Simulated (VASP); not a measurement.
## TiC: single point with PBEsol

The system is TiC.

```
CELL_PARAMETERS angstrom
0.01983 2.06692 2.20407
2.20458 0.02531 2.19859
2.27706 2.13391 -0.04716
ATOMIC_POSITIONS crystal
Ti 0.00487 0.99107 0.99088
C 0.51187 0.49432 0.50814
```

| Item | Value |
| --- | --- |
| Program | VASP 6.6.1 |
| Task | single point |
| Functional | PBEsol |
| Potentials or basis | VASP PAW PBE potentials, release 64 (Ti_sv, C) |
| Cutoff | 600 eV |
| k mesh | 6 × 6 × 6 |
| Occupations | fermi-dirac, width 0.1 eV |
| Spin | no spin polarisation |

```json
{
 "Pressure": "-8.3 GPa",
 "Largest force": "0.760 eV/Å",
 "Band gap on the k mesh": "zero (bands 8 and 9 overlap by 1.53 eV)"
}
```

Forces on the atoms (eV/Å):
```
Ti   0.363  0.656  0.122
C   -0.363 -0.656 -0.122
```

Stress tensor (GPa, compression positive):
```
-17.02  -7.33   4.22
 -7.33   8.93   2.92
  4.22   2.92 -16.79
```

Levels at points of the mesh, in eV from the Fermi level:
| k point | band 6 | band 7 | band 8 | band 9 | band 10 | band 11 |
| --- | --- | --- | --- | --- | --- | --- |
| (0.00, 0.00, 0.00) | 0.17 | 0.35 | 0.96 | 1.17 | 1.32 | 1.78 |
| (0.50, 0.00, 0.00) | -5.83 | -3.15 | -2.87 | 2.46 | 3.12 | 4.18 |
| (0.00, 0.50, 0.00) | -5.82 | -3.23 | -2.82 | 2.69 | 2.98 | 4.15 |
| (0.50, 0.50, 0.00) | -3.69 | -1.75 | -0.03 | 0.32 | 2.63 | 3.18 |
| (0.00, 0.00, 0.50) | -5.86 | -2.77 | -2.57 | 2.57 | 2.85 | 3.83 |
| (0.50, 0.00, 0.50) | -2.98 | -1.81 | -0.56 | -0.18 | 2.65 | 3.40 |
| (0.00, 0.50, 0.50) | -3.71 | -1.68 | -0.03 | 0.31 | 2.59 | 3.18 |
| (0.50, 0.50, 0.50) | -5.84 | -3.16 | -2.67 | 2.65 | 2.94 | 4.06 |

Run time: 46 s on 1 thread of Intel(R) Xeon(R) Processor (Emerald Rapids), with other jobs on the host, peak memory 0.18 GiB.

Caveat: the k points lie up to 0.42 Å⁻¹ apart, too coarse for converged energies and pressures of a metal; the PAW data sets were made with another functional, which shifts forces and pressure a little.
